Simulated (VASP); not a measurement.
# Cr (Im-3m) in VASP: single point with PBEsol

Aim: the single point of Cr with PBEsol.

Everything below comes from runs of VASP 6.6.1. Logs are shortened: lines on timing, memory, paths and dates and some standing lists are left out, and cuts for length are marked.

## Step 1: The cell of the first run

The structure is cubic, space group Im-3m (No. 229). Conventional cell: a = 2.814 Å, b = 2.814 Å, c = 2.814 Å, α = 90.00°, β = 90.00°, γ = 90.00°. Cr (site symmetry m-3m) has 14 Cr at 2.44 to 2.81 Å within 3.2 Å.

## Step 2: Single point, PBEsol

INCAR reads:

```
ALGO = Normal
EDIFF = 1E-6
ENCUT = 500
GGA = PS
GGA_COMPAT = F
ISIF = 2
ISMEAR = 0
LASPH = T
LCHARG = F
LREAL = F
LWAVE = F
NBANDS = 12
NELM = 120
PREC = Accurate
SIGMA = 0.1
```

KPOINTS reads:

```
k-points
0
Gamma
  20 20 20
```

POSCAR reads:

```
Cr
1.0
   -1.4071099580      1.4071099580      1.4071099580
    1.4071099580     -1.4071099580      1.4071099580
    1.4071099580      1.4071099580     -1.4071099580
Cr
1
Direct
    0.0000000000      0.0000000000      0.0000000000
```

Potentials or basis: VASP PAW PBE potentials, release 64 (Cr_pv).

Launch:

```
cat potpaw_PBE.64/Cr_pv/POTCAR > POTCAR
mpirun -np 1 vasp_std > vasp.out
```

OUTCAR:

```text
EDIFF = 1E-6
   ENCUT = 500
   GGA = PS
   ISIF = 2
   ISMEAR = 0
   LASPH = T
   LREAL = F
   NELM = 120
   PREC = Accurate

 ion  position               nearest neighbor table
   1  0.000  0.000  0.000-

  LATTYP: Found a body centered cubic cell.
 ALAT       =     2.8142199160

  Lattice vectors:

 A1 = (  -1.4071099580,   1.4071099580,   1.4071099580)
 A2 = (   1.4071099580,  -1.4071099580,   1.4071099580)
 A3 = (   1.4071099580,   1.4071099580,  -1.4071099580)

Analysis of symmetry for initial positions (statically):
=====================================================================
 Subroutine PRICEL returns:
 Original cell was already a primitive cell.

 Routine SETGRP: Setting up the symmetry group for a
 body centered cubic supercell.

 Subroutine GETGRP returns: Found 48 space group operations
 (whereof 48 operations were pure point group operations)
 out of a pool of 48 trial point group operations.

The static configuration has the point symmetry O_h .

Analysis of symmetry for dynamics (positions and initial velocities):
=====================================================================
 Subroutine PRICEL returns:
 Original cell was already a primitive cell.

 Routine SETGRP: Setting up the symmetry group for a
 body centered cubic supercell.

 Subroutine GETGRP returns: Found 48 space group operations
 (whereof 48 operations were pure point group operations)
 out of a pool of 48 trial point group operations.

The dynamic configuration has the point symmetry O_h .

 Subroutine INISYM returns: Found 48 space group operations
 (whereof 48 operations are pure point group operations),
 and found     1 'primitive' translations

----------------------------------------------------------------------------------------

                                     Primitive cell

  volume of cell :      11.1441

  direct lattice vectors                    reciprocal lattice vectors
    -1.407109958  1.407109958  1.407109958     0.000000000  0.355338257  0.355338257
     1.407109958 -1.407109958  1.407109958     0.355338257  0.000000000  0.355338257
     1.407109958  1.407109958 -1.407109958     0.355338257  0.355338257  0.000000000

  length of vectors
     2.437185939  2.437185939  2.437185939     0.502524182  0.502524182  0.502524182

  position of ions in fractional coordinates (direct lattice)
     0.000000000  0.000000000  0.000000000

  ion indices of the primitive-cell ions
   primitive index   ion index
                 1           1

----------------------------------------------------------------------------------------

 KPOINTS: k-points

Automatic generation of k-mesh.
 Grid dimensions read from file:
 generate k-points for:   20   20   20

 Generating k-lattice:

  Cartesian coordinates                     Fractional coordinates (reciprocal lattice)
     0.000000000  0.017766913  0.017766913     0.050000000  0.000000000  0.000000000
     0.017766913  0.000000000  0.017766913     0.000000000  0.050000000  0.000000000
     0.017766913  0.017766913  0.000000000     0.000000000  0.000000000  0.050000000

  Length of vectors
     0.025126209  0.025126209  0.025126209

  Shift w.r.t. Gamma in fractional coordinates (k-lattice)
     0.000000000  0.000000000  0.000000000

 Subroutine IBZKPT returns following result:
 ===========================================

 Found    256 irreducible k-points:

 Following reciprocal coordinates:
            Coordinates               Weight
  0.000000  0.000000  0.000000      1.000000
  0.050000  0.000000  0.000000     12.000000
  0.100000  0.000000  0.000000     12.000000
  0.150000  0.000000  0.000000     12.000000
  0.200000  0.000000  0.000000     12.000000
  0.250000  0.000000  0.000000     12.000000
[... 16 lines left out ...]
  0.200000  0.100000  0.000000     48.000000
  0.250000  0.100000  0.000000     48.000000
 [... further k-points ...]
   k-points           NKPTS =    256   k-points in BZ     NKDIM =    256   number of bands    NBANDS=     12
   number of dos      NEDOS =    301   number of ions     NIONS =      1
   total plane-waves  NPLWV =   5832
   dimension x,y,z NGX =    18 NGY =   18 NGZ =   18
   dimension x,y,z NGXF=    36 NGYF=   36 NGZF=   36
   ions per type =               1
   NGX,Y,Z   is equivalent  to a cutoff of  12.28, 12.28, 12.28 a.u.
   NGXF,Y,Z  is equivalent  to a cutoff of  24.56, 24.56, 24.56 a.u.
 SYSTEM =  unknown system
   PREC   = accura    normal or accurate (medium, high low for compatibility)
   ISTART =      0    job   : 0-new  1-cont  2-samecut
   ICHARG =      2    charge: 1-file 2-atom 10-const
   ISPIN  =      1    spin polarized calculation?
   LNONCOLLINEAR =      F non collinear calculations
   LSORBIT =      F    spin-orbit coupling
   LASPH  =      T    aspherical Exc in radial PAW
   ENCUT  =  500.0 eV  36.75 Ry    6.06 a.u.   4.44  4.44  4.44*2*pi/ulx,y,z
   NELM   =    120;   NELMIN=  2; NELMDL= -5     # of ELM steps
   EDIFF  = 0.1E-05   stopping-criterion for ELM
   LREAL  =      F    real-space projection
   EDIFFG = 0.1E-04   stopping-criterion for IOM
   NSW    =      0    number of steps for IOM
   IBRION =     -1    ionic relax: 0-MD 1-quasi-New 2-CG
   NFREE  =      0    steps in history (QN), initial steepest desc. (CG)
   ISIF   =      2    stress and relaxation
   ISYM   =      2    0-nonsym 1-usesym 2-fastsym
   POTIM  = 0.5000    time-step for ionic-motion
   TEBEG  =    0.0;   TEEND  =   0.0 temperature during run
   PSTRESS=    0.0 pullay stress
   NELECT =      12.0000    total number of electrons
   NUPDOWN=      -1.0000    fix difference up-down
   EMIN   =  10.00;   EMAX   =-10.00  energy-range for DOS
   EFERMI =   0.00;   METHOD = LEGACY
   ISMEAR =     0;   SIGMA  =   0.10  broadening in eV -4-tet -1-fermi 0-gaus
   EFERMI_NEDOS =   21; number of points for ismear=-14 and -15
   IALGO  =     38    algorithm
   IMIX   =      4    mixing-type and parameters
     AMIX     =   0.40;   BMIX     =  1.00
     AMIX_MAG =   1.60;   BMIX_MAG =  1.00
  volume/ion in A,a.u.               =      11.14        75.20
  Fermi-wavevector in a.u.,A,eV,Ry     =   1.677982  3.170926 38.308870  2.815622
  Thomas-Fermi vector in A             =   2.762152
   LORBIT       =      0    0 simple, 1 ext, 2 COOP (PROOUT), +10 PAW based schemes
   GGA     = PS    functional components
   LHFCALC =     F    Hartree Fock is set to
   AEXX    =    0.0000 exact exchange contribution
   IVDW    =     0    specifies the selected vdW correction
   LEPSILON=     F    determine dielectric tensor
   LRPA    =     F    only Hartree local field effects (RPA)
 non-spin polarized calculation
 Gauss-broadening in eV      SIGMA  =   0.10
  energy-cutoff  :      500.00
  volume of cell :       11.14
 maximum number of plane-waves:       321
 NGX is ok and might be reduce to    18

 number of electron      12.0000013 magnetization

 Free energy of the ion-electron system (eV)
  ---------------------------------------------------
  ext. energy  EPLUGINS =         0.00000000
  ---------------------------------------------------
  free energy    TOTEN  =       -10.24546964 eV

  energy without entropy =      -10.24221451  energy(sigma->0) =      -10.24384208

 E-fermi :  11.3606     XC(G=0): -14.0457

 val. band max:       11.3565969988   @ k =   0.1000   0.0500   0.0500
 cond. band min:      11.3768738451   @ k =   0.4500   0.1000   0.0000
 fundamental gap:      0.0202768462
 Fermi energy:        11.3606138021

 k-point     1 :       0.0000    0.0000    0.0000
  band No.  band energies     occupation
      1     -31.1873      2.00000
      2     -31.1873      2.00000
      3     -31.1873      2.00000
      4       3.3314      2.00000
      5      10.3864      2.00000
      6      10.3864      2.00000
      7      10.3864      2.00000
      8      12.5100      0.00000
      9      12.5100      0.00000
     10      18.4522      0.00000
     11      33.9098      0.00000
     12      33.9098      0.00000

 k-point     2 :       0.0500    0.0000    0.0000
  band No.  band energies     occupation
      1     -31.2138      2.00000
      2     -31.1953      2.00000
      3     -31.1874      2.00000
      4       3.4455      2.00000
      5      10.3409      2.00000
      6      10.3793      2.00000
      7      10.4652      2.00000
      8      12.4579      0.00000
      9      12.5131      0.00000
     10      18.4522      0.00000
     11      33.6709      0.00000
     12      33.8873      0.00000

 k-point     3 :       0.1000    0.0000    0.0000
  band No.  band energies     occupation
      1     -31.2911      2.00000
      2     -31.2187      2.00000
      3     -31.1879      2.00000
      4       3.7797      2.00000
      5      10.2109      2.00000
      6      10.3471      2.00000
      7      10.6973      2.00000
      8      12.3299      0.00000
      9      12.5236      0.00000
     10      18.4522      0.00000
     11      32.9724      0.00000
     12      33.7489      0.00000
[... 286 lines left out ...]
 k-point    23 :       0.2000    0.1000    0.0000
  band No.  band energies     occupation
      1     -31.7493      2.00000
      2     -31.3543      2.00000
      3     -31.2243      2.00000
      4       5.9664      2.00000
      5       9.5182      2.00000
      6       9.7903      2.00000
      7      12.0237      0.00000
      8      12.4831      0.00000
      9      12.7778      0.00000
     10      18.4519      0.00000
     11      28.6923      0.00000
     12      30.7572      0.00000

 k-point    24 :       0.2500    0.1000    0.0000
  band No.  band energies     occupation
      1     -31.8888      2.00000
      2     -31.4121      2.00000
      3     -31.2271      2.00000
      4       6.5688      2.00000
      5       9.2768      2.00000
      6       9.8420      2.00000
      7      12.1267      0.00000
      8      12.8155      0.00000
      9      13.2043      0.00000
     10      18.4518      0.00000
     11      26.8746      0.00000
     12      29.9027      0.00000

 [... further k-points ...]
[... 5 lines left out ...]
  --------------------------------------------------------------------------------------
  -------------------------------------------------------------------------------------
  Total       -0.0493761     -0.0493761     -0.0493761      0.0000000     -0.0000000      0.0000000
  in kB       -7.0987744     -7.0987744     -7.0987744      0.0000000     -0.0000000      0.0000000
  external PRESSURE =      -7.0987744 kB  Pullay stress =       0.0000000 kB

 VOLUME and BASIS-vectors are now :
 -----------------------------------------------------------------------------
  energy-cutoff  :      500.00
  volume of cell :       11.14
      direct lattice vectors                 reciprocal lattice vectors
    -1.407109958  1.407109958  1.407109958     0.000000000  0.355338257  0.355338257
     1.407109958 -1.407109958  1.407109958     0.355338257  0.000000000  0.355338257
     1.407109958  1.407109958 -1.407109958     0.355338257  0.355338257  0.000000000

 POSITION                                       TOTAL-FORCE (eV/Angst)
 -----------------------------------------------------------------------------------
      0.00000      0.00000      0.00000         0.000000     -0.000000      0.000000
 -----------------------------------------------------------------------------------
    total drift:                                0.000000      0.000000      0.000000

  FREE ENERGIE OF THE ION-ELECTRON SYSTEM (eV)
  ---------------------------------------------------
  free  energy   TOTEN  =       -10.2454696427 eV

  energy  without entropy=      -10.2422145125  energy(sigma->0) =      -10.24384208
```

Run time: 19 s. Hardware: 1 thread of Intel Xeon 8481C, shared host; peak memory 0.14 GiB.

What came out:

* Free energy: -10.2455 eV
* Pressure: -0.7 GPa
* Band gap on the k mesh: zero (bands 6 and 7 overlap by 3.55 eV)

Levels at points of the mesh, in eV from the Fermi level:
| k point | band 2 | band 3 | band 4 | band 5 | band 6 | band 7 | band 8 | band 9 | band 10 | band 11 |
| --- | --- | --- | --- | --- | --- | --- | --- | --- | --- | --- |
| (0.00, 0.00, 0.00) | -42.55 | -42.55 | -8.03 | -0.97 | -0.97 | -0.97 | 1.15 | 1.15 | 7.09 | 22.55 |
| (0.50, 0.00, 0.00) | -42.87 | -42.56 | -4.65 | -2.61 | 1.17 | 1.18 | 1.51 | 2.99 | 7.09 | 10.34 |
| (0.50, 0.50, 0.50) | -43.26 | -43.26 | -4.59 | -4.59 | 2.58 | 2.58 | 2.58 | 7.09 | 10.88 | 10.88 |

Caveat: the PAW data sets were made with another functional, which shifts forces and pressure a little; the run has no spin polarisation.

The gap in the log of VASP goes by the Fermi energy; the results here count the filled bands.